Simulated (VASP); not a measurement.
# CsCl (Fm-3m) in VASP: single point with r2SCAN

Aim: the single point of CsCl with r2SCAN.

Program: VASP 6.6.1. These are calculated values, not measurements. Logs are shortened: lines on timing, memory, paths and dates and some standing lists are left out, and cuts for length are marked.

### 1 The cell of the first run

It takes space group Fm-3m (No. 225, cubic). Conventional cell: a = 6.425 Å, b = 6.425 Å, c = 6.425 Å, α = 90.00°, β = 90.00°, γ = 90.00°. Within 4.2 Å of Cs (site symmetry m-3m) lie 6 Cl at 3.21 Å. Cl (site symmetry m-3m) has 6 Cs at 3.21 Å within 4.2 Å.

### 2 Single point, r2SCAN

Input file POSCAR:

```
CsCl
1.0
    0.0000000000      3.2127170000      3.2127170000
    3.2127170000      0.0000000000      3.2127170000
    3.2127170000      3.2127170000      0.0000000000
Cs Cl
1 1
Direct
    0.0000000000      0.0000000000      0.0000000000
    0.5000000000      0.5000000000      0.5000000000
```

Input file INCAR.step1:

```
SYSTEM = CsCl
PREC = Accurate ; ENCUT = 550
ISMEAR = 1 ; SIGMA = 0.0144
LREAL = .FALSE. ; LASPH = .TRUE.
NELM = 120 ; NBANDS = 15
GGA = PE ; ALGO = Normal
EDIFF = 1E-5 ; LWAVE = .TRUE.
LCHARG = .FALSE. ; GGA_COMPAT = .FALSE.
```

Input file INCAR.step2:

```
SYSTEM = CsCl
PREC = Accurate ; ENCUT = 550
EDIFF = 1E-6 ; ISMEAR = 1
SIGMA = 0.0144 ; LREAL = .FALSE.
LASPH = .TRUE. ; NELM = 120
ALGO = Normal ; ISIF = 2
LWAVE = .FALSE. ; LCHARG = .FALSE.
METAGGA = R2SCAN ; LMIXTAU = .TRUE.
NBANDS = 15 ; ISTART = 1
GGA_COMPAT = .FALSE.
```

Input file KPOINTS:

```
Automatic mesh
0
G
  7 7 7
  0 0 0
```

Potentials or basis: VASP PAW PBE potentials, release 64 (Cs_sv, Cl).

On the command line:

```sh
> cat potpaw_PBE.64/Cs_sv/POTCAR potpaw_PBE.64/Cl/POTCAR > POTCAR
> cp INCAR.step1 INCAR
> mpirun -np 1 vasp_std > vasp.out
> cp INCAR.step2 INCAR
> mpirun -np 1 vasp_std > vasp.out
```

OUTCAR:

```text
SYSTEM = CsCl
   PREC = Accurate
   ENCUT = 550
   EDIFF = 1E-6
   ISMEAR = 1
   LREAL = .FALSE.
   LASPH = .TRUE.
   NELM = 120
   ISIF = 2
   METAGGA = R2SCAN
   ISTART = 1

 ion  position               nearest neighbor table
   1  0.000  0.000  0.000-
   2  0.500  0.500  0.500-

  LATTYP: Found a face centered cubic cell.
 ALAT       =     6.4254340000

  Lattice vectors:

 A1 = (   0.0000000000,   3.2127170000,   3.2127170000)
 A2 = (   3.2127170000,   0.0000000000,   3.2127170000)
 A3 = (   3.2127170000,   3.2127170000,   0.0000000000)

Analysis of symmetry for initial positions (statically):
=====================================================================
 Subroutine PRICEL returns:
 Original cell was already a primitive cell.

 Routine SETGRP: Setting up the symmetry group for a
 face centered cubic supercell.

 Subroutine GETGRP returns: Found 48 space group operations
 (whereof 48 operations were pure point group operations)
 out of a pool of 48 trial point group operations.

The static configuration has the point symmetry O_h .

Analysis of symmetry for dynamics (positions and initial velocities):
=====================================================================
 Subroutine PRICEL returns:
 Original cell was already a primitive cell.

 Routine SETGRP: Setting up the symmetry group for a
 face centered cubic supercell.

 Subroutine GETGRP returns: Found 48 space group operations
 (whereof 48 operations were pure point group operations)
 out of a pool of 48 trial point group operations.

The dynamic configuration has the point symmetry O_h .

 Subroutine INISYM returns: Found 48 space group operations
 (whereof 48 operations are pure point group operations),
 and found     1 'primitive' translations

----------------------------------------------------------------------------------------

                                     Primitive cell

  volume of cell :      66.3204

  direct lattice vectors                    reciprocal lattice vectors
     0.000000000  3.212717000  3.212717000    -0.155631511  0.155631511  0.155631511
     3.212717000  0.000000000  3.212717000     0.155631511 -0.155631511  0.155631511
     3.212717000  3.212717000  0.000000000     0.155631511  0.155631511 -0.155631511

  length of vectors
     4.543467953  4.543467953  4.543467953     0.269561684  0.269561684  0.269561684

  position of ions in fractional coordinates (direct lattice)
     0.000000000  0.000000000  0.000000000
     0.500000000  0.500000000  0.500000000

  ion indices of the primitive-cell ions
   primitive index   ion index
                 1           1
                 2           2

----------------------------------------------------------------------------------------

 KPOINTS: Automatic mesh

Automatic generation of k-mesh.
 Grid dimensions read from file:
 generate k-points for:    7    7    7

 Generating k-lattice:

  Cartesian coordinates                     Fractional coordinates (reciprocal lattice)
    -0.022233073  0.022233073  0.022233073     0.142857143  0.000000000  0.000000000
     0.022233073 -0.022233073  0.022233073     0.000000000  0.142857143  0.000000000
     0.022233073  0.022233073 -0.022233073     0.000000000  0.000000000  0.142857143

  Length of vectors
     0.038508812  0.038508812  0.038508812

  Shift w.r.t. Gamma in fractional coordinates (k-lattice)
     0.000000000  0.000000000  0.000000000

 Subroutine IBZKPT returns following result:
 ===========================================

 Found     20 irreducible k-points:

 Following reciprocal coordinates:
            Coordinates               Weight
  0.000000  0.000000  0.000000      1.000000
  0.142857  0.000000  0.000000      8.000000
  0.285714  0.000000  0.000000      8.000000
  0.428571  0.000000  0.000000      8.000000
  0.142857  0.142857  0.000000      6.000000
  0.285714  0.142857  0.000000     24.000000
[... 12 lines left out ...]
 -0.428571  0.428571  0.142857     24.000000
 -0.285714  0.428571  0.142857     24.000000
   k-points           NKPTS =     20   k-points in BZ     NKDIM =     20   number of bands    NBANDS=     15
   number of dos      NEDOS =    301   number of ions     NIONS =      2
   total plane-waves  NPLWV =  46656
   dimension x,y,z NGX =    36 NGY =   36 NGZ =   36
   dimension x,y,z NGXF=    72 NGYF=   72 NGZF=   72
   ions per type =               1   1
   NGX,Y,Z   is equivalent  to a cutoff of  13.17, 13.17, 13.17 a.u.
   NGXF,Y,Z  is equivalent  to a cutoff of  26.34, 26.34, 26.34 a.u.
 SYSTEM =  CsCl
   PREC   = accura    normal or accurate (medium, high low for compatibility)
   ISTART =      1    job   : 0-new  1-cont  2-samecut
   ICHARG =      0    charge: 1-file 2-atom 10-const
   ISPIN  =      1    spin polarized calculation?
   LNONCOLLINEAR =      F non collinear calculations
   LSORBIT =      F    spin-orbit coupling
   LASPH  =      T    aspherical Exc in radial PAW
   ENCUT  =  550.0 eV  40.42 Ry    6.36 a.u.   8.69  8.69  8.69*2*pi/ulx,y,z
   NELM   =    120;   NELMIN=  2; NELMDL=  0     # of ELM steps
   EDIFF  = 0.1E-05   stopping-criterion for ELM
   LREAL  =      F    real-space projection
   EDIFFG = 0.1E-04   stopping-criterion for IOM
   NSW    =      0    number of steps for IOM
   IBRION =     -1    ionic relax: 0-MD 1-quasi-New 2-CG
   NFREE  =      0    steps in history (QN), initial steepest desc. (CG)
   ISIF   =      2    stress and relaxation
   ISYM   =      2    0-nonsym 1-usesym 2-fastsym
   POTIM  = 0.5000    time-step for ionic-motion
   TEBEG  =    0.0;   TEEND  =   0.0 temperature during run
   PSTRESS=    0.0 pullay stress
   NELECT =      16.0000    total number of electrons
   NUPDOWN=      -1.0000    fix difference up-down
   EMIN   =  10.00;   EMAX   =-10.00  energy-range for DOS
   EFERMI =   0.00;   METHOD = LEGACY
   ISMEAR =     1;   SIGMA  =   0.01  broadening in eV -4-tet -1-fermi 0-gaus
   EFERMI_NEDOS =   21; number of points for ismear=-14 and -15
   IALGO  =     38    algorithm
   IMIX   =      4    mixing-type and parameters
     AMIX     =   0.40;   BMIX     =  1.00
     AMIX_MAG =   1.60;   BMIX_MAG =  1.00
  volume/ion in A,a.u.               =      33.16       223.78
  Fermi-wavevector in a.u.,A,eV,Ry     =   1.019136  1.925889 14.131544  1.038639
  Thomas-Fermi vector in A             =   2.152633
   LORBIT       =      0    0 simple, 1 ext, 2 COOP (PROOUT), +10 PAW based schemes
   METAGGA = R2SCAN    functional components
   LHFCALC =     F    Hartree Fock is set to
   AEXX    =    0.0000 exact exchange contribution
   IVDW    =     0    specifies the selected vdW correction
   LEPSILON=     F    determine dielectric tensor
   LRPA    =     F    only Hartree local field effects (RPA)
 non-spin polarized calculation
 Methfessel and Paxton  Order N= 1 SIGMA  =   0.01
  energy-cutoff  :      550.00
  volume of cell :       66.32
 maximum number of plane-waves:      1960
   NGX = 17   NGY = 17   NGZ = 17

 number of electron      15.9999998 magnetization

 Free energy of the ion-electron system (eV)
  ---------------------------------------------------
  ext. energy  EPLUGINS =         0.00000000
  ---------------------------------------------------
  free energy    TOTEN  =       -35.16586205 eV

  energy without entropy =      -35.16589126  energy(sigma->0) =      -35.16587179

 E-fermi :  -0.3565     XC(G=0):  -8.8225

 val. band max:       -0.3686335537   @ k =  -0.4286   0.4286   0.0000
 cond. band min:       4.9018242737   @ k =   0.4286   0.4286   0.0000
 fundamental gap:      5.2704578275
 Fermi energy:        -0.3565104497

 k-point     1 :       0.0000    0.0000    0.0000
  band No.  band energies     occupation
      1     -19.7208      2.00000
      2     -13.3417      2.00000
      3      -5.9789      2.00000
      4      -5.9789      2.00000
      5      -5.9789      2.00000
      6      -0.7445      2.00000
      7      -0.7445      2.00000
      8      -0.7444      2.00000
      9       5.6786      0.00000
     10       6.8937      0.00000
     11       6.8937      0.00000
     12       6.8937      0.00000
     13       8.2135      0.00000
     14       8.2135      0.00000
     15      10.8960      0.00000

 k-point     2 :       0.1429    0.0000    0.0000
  band No.  band energies     occupation
      1     -19.6949      2.00000
      2     -13.3907      2.00000
      3      -5.9967      2.00000
      4      -5.9763      2.00000
      5      -5.9763      2.00000
      6      -0.9656      2.00000
      7      -0.8882      2.00000
      8      -0.8881      2.00000
      9       6.2371      0.00000
     10       6.7783      0.00000
     11       7.1991      0.00000
     12       7.1991      0.00000
     13       8.6745      0.00000
     14       8.6745      0.00000
     15      11.8437      0.00000

 k-point     3 :       0.2857    0.0000    0.0000
  band No.  band energies     occupation
      1     -19.6353      2.00000
      2     -13.5021      2.00000
      3      -6.0371      2.00000
      4      -5.9692      2.00000
      5      -5.9692      2.00000
      6      -1.3904      2.00000
      7      -1.1877      2.00000
      8      -1.1877      2.00000
      9       6.8212      0.00000
     10       7.5422      0.00000
     11       8.0663      0.00000
     12       8.0663      0.00000
     13       9.8773      0.00000
     14       9.8773      0.00000
     15      13.6234      0.00000
[... 271 lines left out ...]
 k-point    19 :      -0.4286    0.4286    0.1429
  band No.  band energies     occupation
      1     -19.5552      2.00000
      2     -13.4942      2.00000
      3      -6.7742      2.00000
      4      -6.4877      2.00000
      5      -6.1210      2.00000
      6      -1.1043      2.00000
      7      -0.5617      2.00000
      8      -0.5427      2.00000
      9       5.5858      0.00000
     10       8.3571      0.00000
     11       9.0885      0.00000
     12      10.3927      0.00000
     13      11.0934      0.00000
     14      11.3370      0.00000
     15      12.4300      0.00000

 k-point    20 :      -0.2857    0.4286    0.1429
  band No.  band energies     occupation
      1     -19.5496      2.00000
      2     -13.5169      2.00000
      3      -6.7384      2.00000
      4      -6.5427      2.00000
      5      -5.9869      2.00000
      6      -1.3945      2.00000
      7      -0.6646      2.00000
      8      -0.4645      2.00000
      9       6.4623      0.00000
     10       7.3584      0.00000
     11       9.2556      0.00000
     12      10.6282      0.00000
     13      10.8649      0.00000
     14      11.7124      0.00000
     15      13.2980      0.00000

------------------------ aborting loop because EDIFF is reached ----------------------------------------

  FORCE on cell =-STRESS in cart. coord.  units (eV):
  Direction    XX          YY          ZZ          XY          YZ          ZX
  --------------------------------------------------------------------------------------
  -------------------------------------------------------------------------------------
  Total        3.0581705      3.0581705      3.0581705      0.0000000     -0.0000000      0.0000000
  in kB       73.8796560     73.8796560     73.8796560      0.0000000     -0.0000000      0.0000000
  external PRESSURE =      73.8796560 kB  Pullay stress =       0.0000000 kB

 VOLUME and BASIS-vectors are now :
 -----------------------------------------------------------------------------
  energy-cutoff  :      550.00
  volume of cell :       66.32
      direct lattice vectors                 reciprocal lattice vectors
     0.000000000  3.212717000  3.212717000    -0.155631511  0.155631511  0.155631511
     3.212717000  0.000000000  3.212717000     0.155631511 -0.155631511  0.155631511
     3.212717000  3.212717000  0.000000000     0.155631511  0.155631511 -0.155631511

 POSITION                                       TOTAL-FORCE (eV/Angst)
 -----------------------------------------------------------------------------------
      0.00000      0.00000      0.00000        -0.000000     -0.000000      0.000000
      3.21272      3.21272      3.21272         0.000000      0.000000     -0.000000
 -----------------------------------------------------------------------------------
    total drift:                                0.000000      0.000000      0.000000

  FREE ENERGIE OF THE ION-ELECTRON SYSTEM (eV)
  ---------------------------------------------------
  free  energy   TOTEN  =       -35.1658620501 eV

  energy  without entropy=      -35.1658912594  energy(sigma->0) =      -35.16587179
```

Run time: 82 s. Hardware: 1 thread of AMD EPYC 7R13 (Zen 3), shared host; peak memory 0.19 GiB.

What came out:

| Quantity | Value |
| --- | --- |
| Free energy | -35.1659 eV |
| Pressure | 7.4 GPa |
| Band gap on the k mesh | 5.27 eV (least direct gap 5.40 eV) |

Caveat: the cell stands under pressure; the PAW data sets were made with another functional, which shifts forces and pressure a little; spin-orbit coupling is left out, which moves the levels of the heavy elements; an odd mesh through Γ misses points on the zone boundary, where band edges can lie.
